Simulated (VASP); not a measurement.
# ZnO (P6_3mc) in VASP: relaxation of cell and atoms with r2SCAN

Aim: the relaxation of cell and atoms of ZnO with r2SCAN.

Everything below comes from runs of VASP 6.6.1. Logs are shortened: lines on timing, memory, paths and dates and some standing lists are left out, and cuts for length are marked.

## (1) The cell of the first run

The structure is hexagonal, space group P6_3mc (No. 186). Conventional cell: a = 3.272 Å, b = 3.272 Å, c = 10.630 Å, α = 90.00°, β = 90.00°, γ = 120.00°. Zn (site symmetry 3m) has 4 O at 2.00 to 2.01 Å within 2.6 Å. Within 2.6 Å of Zn (site symmetry 3m) lie 4 O at 2.00 Å. Within 2.6 Å of O (site symmetry 3m) lie 4 Zn at 2.00 to 2.01 Å. O (site symmetry 3m) has 4 Zn at 2.00 Å within 2.6 Å.

## (2) Relaxation of cell and atoms, r2SCAN

Input file POSCAR:

```
ZnO
1.0
    3.2717925181      0.0000000000      0.0000000000
   -1.6358962591      2.8334554366      0.0000000000
    0.0000000000      0.0000000000     10.6302828124
Zn O
4 4
Direct
    0.0000000000      0.0000000000     -0.0005573112
    0.3333333333      0.6666666667      0.2496497199
    0.0000000000      0.0000000000      0.4994426888
    0.6666666667      0.3333333333      0.7496497199
    0.0000000000      0.0000000000      0.1880731350
    0.3333333333      0.6666666667      0.4378344563
    0.0000000000      0.0000000000      0.6880731350
    0.6666666667      0.3333333333      0.9378344563
```

Input file INCAR.step1:

```
ALGO     = Normal         # electronic algorithm
EDIFF    = 1E-4           # SCF threshold, eV
ENCUT    = 600            # plane-wave cutoff, eV
GGA      = PE             # functional
ISMEAR   = -1             # smearing method
KPAR     = 4            
LASPH    = T              # aspherical terms in the spheres
LCHARG   = F              # write CHGCAR
LREAL    = F              # projectors in reciprocal space
LWAVE    = T              # write WAVECAR
NELM     = 60             # most SCF steps
PREC     = Accurate       # precision mode
SIGMA    = 0.02           # smearing width, eV
```

Input file INCAR.step2:

```
ALGO     = Normal         # electronic algorithm
EDIFF    = 1E-6           # SCF threshold, eV
EDIFFG   = -0.005         # ionic threshold
ENCUT    = 600            # plane-wave cutoff, eV
IBRION   = 2              # ionic algorithm
ISIF     = 3              # what is computed and relaxed
ISMEAR   = -1             # smearing method
ISTART   = 1            
KPAR     = 4            
LASPH    = T              # aspherical terms in the spheres
LCHARG   = F              # write CHGCAR
LMIXTAU  = T            
LREAL    = F              # projectors in reciprocal space
LWAVE    = F              # write WAVECAR
METAGGA  = R2SCAN         # meta-GGA
NELM     = 60             # most SCF steps
NSW      = 80             # ionic steps
PREC     = Accurate       # precision mode
SIGMA    = 0.02           # smearing width, eV
```

Input file KPOINTS:

```
k-points
0
Gamma
  12 12 2
```

Potentials or basis: VASP PAW PBE potentials, release 64 (Zn, O).

Launch:

```sh
$ cat potpaw_PBE.64/Zn/POTCAR potpaw_PBE.64/O/POTCAR > POTCAR
$ cp INCAR.step1 INCAR
$ mpirun -np 4 vasp_std > vasp.out
$ cp INCAR.step2 INCAR
$ mpirun -np 4 vasp_std > vasp.out
```

OUTCAR:

```text
EDIFF = 1E-6
   EDIFFG = -0.005
   ENCUT = 600
   IBRION = 2
   ISIF = 3
   ISMEAR = -1
   ISTART = 1
   LASPH = T
   LREAL = F
   METAGGA = R2SCAN
   NELM = 60
   NSW = 80
   PREC = Accurate

 ion  position               nearest neighbor table
   1  0.000  0.000  0.999-   8 2.00   8 2.00   8 2.00   5 2.01
   2  0.333  0.667  0.250-   5 2.00   5 2.00   5 2.00   6 2.00
   3  0.000  0.000  0.499-   6 2.00   6 2.00   6 2.00   7 2.01
   4  0.667  0.333  0.750-   7 2.00   7 2.00   7 2.00   8 2.00
   5  0.000  0.000  0.188-   2 2.00   2 2.00   2 2.00   1 2.01
   6  0.333  0.667  0.438-   3 2.00   3 2.00   3 2.00   2 2.00
   7  0.000  0.000  0.688-   4 2.00   4 2.00   4 2.00   3 2.01
   8  0.667  0.333  0.938-   1 2.00   1 2.00   1 2.00   4 2.00

  LATTYP: Found a hexagonal cell.
 ALAT       =     3.2717925181
 C/A-ratio  =     3.2490699681

  Lattice vectors:

 A1 = (   3.2717925181,   0.0000000000,   0.0000000000)
 A2 = (  -1.6358962591,   2.8334554366,   0.0000000000)
 A3 = (   0.0000000000,   0.0000000000,  10.6302828124)

Analysis of symmetry for initial positions (statically):
=====================================================================
 Subroutine PRICEL returns:
 Original cell was already a primitive cell.

 Routine SETGRP: Setting up the symmetry group for a
 hexagonal supercell.

 Subroutine GETGRP returns: Found 12 space group operations
 (whereof  6 operations were pure point group operations)
 out of a pool of 24 trial point group operations.

The static configuration has the point symmetry C_3v.
 The point group associated with its full space group is C_6v.

Analysis of symmetry for dynamics (positions and initial velocities):
=====================================================================
 Subroutine PRICEL returns:
 Original cell was already a primitive cell.

 Routine SETGRP: Setting up the symmetry group for a
 hexagonal supercell.

 Subroutine GETGRP returns: Found 12 space group operations
 (whereof  6 operations were pure point group operations)
 out of a pool of 24 trial point group operations.

The dynamic configuration has the point symmetry C_3v.
 The point group associated with its full space group is C_6v.

 Subroutine INISYM returns: Found 12 space group operations
 (whereof  6 operations are pure point group operations),
 and found     1 'primitive' translations

----------------------------------------------------------------------------------------

                                     Primitive cell

  volume of cell :      98.5478

  direct lattice vectors                    reciprocal lattice vectors
     3.271792518  0.000000000  0.000000000     0.305642853  0.176462984  0.000000000
    -1.635896259  2.833455437  0.000000000     0.000000000  0.352925967  0.000000000
     0.000000000  0.000000000 10.630282812     0.000000000  0.000000000  0.094070874

  length of vectors
     3.271792518  3.271792518 10.630282812     0.352925967  0.352925967  0.094070874

  position of ions in fractional coordinates (direct lattice)
     0.000000000  0.000000000  0.999442689
     0.333333333  0.666666667  0.249649720
     0.000000000  0.000000000  0.499442689
     0.666666667  0.333333333  0.749649720
     0.000000000  0.000000000  0.188073135
     0.333333333  0.666666667  0.437834456
     0.000000000  0.000000000  0.688073135
     0.666666667  0.333333333  0.937834456

  ion indices of the primitive-cell ions
   primitive index   ion index
                 1           1
                 2           2
                 3           3
                 4           4
                 5           5
                 6           6
                 7           7
                 8           8

----------------------------------------------------------------------------------------

 KPOINTS: k-points

Automatic generation of k-mesh.
 Grid dimensions read from file:
 generate k-points for:   12   12    2

 Generating k-lattice:

  Cartesian coordinates                     Fractional coordinates (reciprocal lattice)
     0.025470238  0.014705249  0.000000000     0.083333333  0.000000000  0.000000000
     0.000000000  0.029410497  0.000000000     0.000000000  0.083333333  0.000000000
     0.000000000  0.000000000  0.047035437     0.000000000  0.000000000  0.500000000

  Length of vectors
     0.029410497  0.029410497  0.047035437

  Shift w.r.t. Gamma in fractional coordinates (k-lattice)
     0.000000000  0.000000000  0.000000000

 Subroutine IBZKPT returns following result:
 ===========================================

 Found     38 irreducible k-points:

 Following reciprocal coordinates:
            Coordinates               Weight
  0.000000  0.000000  0.000000      1.000000
  0.083333 -0.000000  0.000000      6.000000
  0.166667  0.000000  0.000000      6.000000
  0.250000  0.000000  0.000000      6.000000
  0.333333 -0.000000  0.000000      6.000000
  0.416667 -0.000000  0.000000      6.000000
[... 16 lines left out ...]
  0.250000  0.000000  0.500000      6.000000
  0.333333 -0.000000  0.500000      6.000000
 [... further k-points ...]
   k-points           NKPTS =     38   k-points in BZ     NKDIM =     38   number of bands    NBANDS=     43
   number of dos      NEDOS =    301   number of ions     NIONS =      8
   total plane-waves  NPLWV =  70560
   dimension x,y,z NGX =    28 NGY =   28 NGZ =   90
   dimension x,y,z NGXF=    56 NGYF=   56 NGZF=  180
   ions per type =               4   4
   NGX,Y,Z   is equivalent  to a cutoff of  14.23, 14.23, 14.08 a.u.
   NGXF,Y,Z  is equivalent  to a cutoff of  28.45, 28.45, 28.15 a.u.
 SYSTEM =  unknown system
   PREC   = accura    normal or accurate (medium, high low for compatibility)
   ISTART =      1    job   : 0-new  1-cont  2-samecut
   ICHARG =      0    charge: 1-file 2-atom 10-const
   ISPIN  =      1    spin polarized calculation?
   LNONCOLLINEAR =      F non collinear calculations
   LSORBIT =      F    spin-orbit coupling
   LASPH  =      T    aspherical Exc in radial PAW
   ENCUT  =  600.0 eV  44.10 Ry    6.64 a.u.   6.53  6.53 21.23*2*pi/ulx,y,z
   NELM   =     60;   NELMIN=  2; NELMDL=  0     # of ELM steps
   EDIFF  = 0.1E-05   stopping-criterion for ELM
   LREAL  =      F    real-space projection
   EDIFFG = -.5E-02   stopping-criterion for IOM
   NSW    =     80    number of steps for IOM
   IBRION =      2    ionic relax: 0-MD 1-quasi-New 2-CG
   NFREE  =      1    steps in history (QN), initial steepest desc. (CG)
   ISIF   =      3    stress and relaxation
   ISYM   =      2    0-nonsym 1-usesym 2-fastsym
   POTIM  = 0.5000    time-step for ionic-motion
   TEBEG  =    0.0;   TEEND  =   0.0 temperature during run
   PSTRESS=    0.0 pullay stress
   NELECT =      72.0000    total number of electrons
   NUPDOWN=      -1.0000    fix difference up-down
   EMIN   =  10.00;   EMAX   =-10.00  energy-range for DOS
   EFERMI =   0.00;   METHOD = LEGACY
   ISMEAR =    -1;   SIGMA  =   0.02  broadening in eV -4-tet -1-fermi 0-gaus
   EFERMI_NEDOS =   21; number of points for ismear=-14 and -15
   IALGO  =     38    algorithm
   IMIX   =      4    mixing-type and parameters
     AMIX     =   0.40;   BMIX     =  1.00
     AMIX_MAG =   1.60;   BMIX_MAG =  1.00
  volume/ion in A,a.u.               =      12.32        83.13
  Fermi-wavevector in a.u.,A,eV,Ry     =   1.474472  2.786349 29.580007  2.174069
  Thomas-Fermi vector in A             =   2.589240
   LORBIT       =      0    0 simple, 1 ext, 2 COOP (PROOUT), +10 PAW based schemes
   METAGGA = R2SCAN    functional components
   LHFCALC =     F    Hartree Fock is set to
   AEXX    =    0.0000 exact exchange contribution
   IVDW    =     0    specifies the selected vdW correction
   LEPSILON=     F    determine dielectric tensor
   LRPA    =     F    only Hartree local field effects (RPA)
 conjugate gradient relaxation of ions
 non-spin polarized calculation
  energy-cutoff  :      600.00
  volume of cell :       98.55
 maximum number of plane-waves:      3342
 NGX is ok and might be reduce to    28

--------------------------------------- Ionic step        1  -------------------------------------------

 number of electron      72.0000010 magnetization

 Free energy of the ion-electron system (eV)
  ---------------------------------------------------
  ext. energy  EPLUGINS =         0.00000000
  ---------------------------------------------------
  free energy    TOTEN  =       -72.55669259 eV

  energy without entropy =      -72.55669259  energy(sigma->0) =      -72.55669259

------------------------ aborting loop because EDIFF is reached ----------------------------------------

  FORCE on cell =-STRESS in cart. coord.  units (eV):
  Direction    XX          YY          ZZ          XY          YZ          ZX
  --------------------------------------------------------------------------------------
  -------------------------------------------------------------------------------------
  Total       -3.2163018     -3.2163018     -3.2180256      0.0000000      0.0000000      0.0000000
  in kB      -52.2902131    -52.2902131    -52.3182390      0.0000000      0.0000000      0.0000000
  external PRESSURE =     -52.2995550 kB  Pullay stress =       0.0000000 kB
[... 107 lines left out ...]
  FREE ENERGIE OF THE ION-ELECTRON SYSTEM (eV)
  ---------------------------------------------------
  free  energy   TOTEN  =       -72.6220851297 eV

  energy  without entropy=      -72.6220851297  energy(sigma->0) =      -72.62208513

[... ionic steps 4 to 10 ...]

--------------------------------------- Ionic step       11  -------------------------------------------

 number of electron      72.0000023 magnetization

------------------------ aborting loop because EDIFF is reached ----------------------------------------
[... 79 lines left out ...]
--------------------------------------- Ionic step       13  -------------------------------------------

 number of electron      72.0000023 magnetization

 Free energy of the ion-electron system (eV)
  ---------------------------------------------------
  ext. energy  EPLUGINS =         0.00000000
  ---------------------------------------------------
  free energy    TOTEN  =       -72.62212483 eV

  energy without entropy =      -72.62212483  energy(sigma->0) =      -72.62212483

 E-fermi :   1.2928     XC(G=0): -11.6844

 val. band max:        0.8729066438   @ k =   0.0000   0.0000   0.0000
 cond. band min:       2.0440310747   @ k =   0.0000   0.0000   0.0000
 fundamental gap:      1.1711244309
 Fermi energy:         1.2928144551

 k-point     1 :       0.0000    0.0000    0.0000
  band No.  band energies     occupation
      1     -18.2284      2.00000
      2     -17.9096      2.00000
      3     -17.8898      2.00000
      4     -17.5520      2.00000
      5      -5.1776      2.00000
      6      -5.1375      2.00000
[... 1093 lines left out ...]
     42      10.0312      0.00000
     43      10.9391      0.00000

 [... further k-points ...]

------------------------ aborting loop because EDIFF is reached ----------------------------------------

  FORCE on cell =-STRESS in cart. coord.  units (eV):
  Direction    XX          YY          ZZ          XY          YZ          ZX
  --------------------------------------------------------------------------------------
  -------------------------------------------------------------------------------------
  Total        0.0185811      0.0185811     -0.0110921     -0.0000000      0.0000000      0.0000000
  in kB        0.3137143      0.3137143     -0.1872736     -0.0000000      0.0000000      0.0000000
  external PRESSURE =       0.1467183 kB  Pullay stress =       0.0000000 kB
[... 23 lines left out ...]
  FREE ENERGIE OF THE ION-ELECTRON SYSTEM (eV)
  ---------------------------------------------------
  free  energy   TOTEN  =       -72.6221248322 eV

  energy  without entropy=      -72.6221248322  energy(sigma->0) =      -72.62212483

 reached required accuracy - stopping structural energy minimisation
```

It took 15 min on 4 MPI ranks of Intel Xeon 6975P-C (Granite Rapids), shared host; peak memory 0.36 GiB.

What came out:

```
Free energy                           : -72.6221 eV
Relaxed volume                        : 11.86 Å³/atom
Relaxed cell                          : a = 3.232 Å, b = 3.232 Å, c = 10.488 Å, α = 90.00°, β = 90.00°, γ = 120.00°
Space group after relaxing (to 0.1 Å) : P6_3mc (No. 186)
Energy gained by relaxing             : 8.2 meV/atom
Ionic steps                           : 13
Pressure after relaxing               : 0.0 GPa
Largest force after relaxing          : 0.005 eV/Å
Band gap on the k mesh                : 1.17 eV
```

Forces on the atoms (eV/Å):
```
Zn   0.000  0.000 -0.004
Zn   0.000  0.000 -0.004
Zn   0.000  0.000 -0.004
Zn   0.000  0.000 -0.004
O    0.000  0.000  0.005
O    0.000  0.000  0.003
O    0.000  0.000  0.005
O    0.000  0.000  0.003
```

Step by step:
| step | energy change (eV) | largest force (eV/Å) | pressure (GPa) | volume (Å³) |
| --- | --- | --- | --- | --- |
| 1 | 0.0000 | 0.0123 | -5.23 | 98.55 |
| 2 | -0.0474 | 0.0148 | 3.26 | 92.92 |
| 3 | -0.0654 | 0.0059 | 0.19 | 94.76 |
| 4 | -0.0654 | 0.0056 | 0.03 | 94.88 |
| 5 | -0.0653 | 0.0055 | -0.11 | 94.96 |
| 6 | -0.0653 | 0.0087 | -0.12 | 94.95 |
| 7 | -0.0653 | 0.0118 | -0.11 | 94.95 |
| 8 | -0.0654 | 0.0086 | -0.02 | 94.89 |
| 9 | -0.0654 | 0.0080 | 0.00 | 94.89 |
| 10 | -0.0654 | 0.0071 | 0.03 | 94.88 |
| 11 | -0.0654 | 0.0054 | -0.01 | 94.89 |
| 12 | -0.0654 | 0.0025 | -0.11 | 94.90 |
| 13 | -0.0654 | 0.0046 | 0.01 | 94.90 |

Final structure:
```xyz
8
Lattice="3.2323 0.0000 0.0000 -1.6161 2.7992 0.0000 0.0000 0.0000 10.4883" Properties=species:S:1:pos:R:3 pbc="T T T"
Zn    0.0000    0.0000   10.4811
Zn    0.0000    1.8661    2.6181
Zn    0.0000    0.0000    5.2369
Zn    1.6161    0.9331    7.8622
O     0.0000    0.0000    1.9732
O     0.0000    1.8661    4.5932
O     0.0000    0.0000    7.2173
O     1.6161    0.9331    9.8373
```

Caveat: the PAW data sets were made with another functional, which shifts forces and pressure a little.
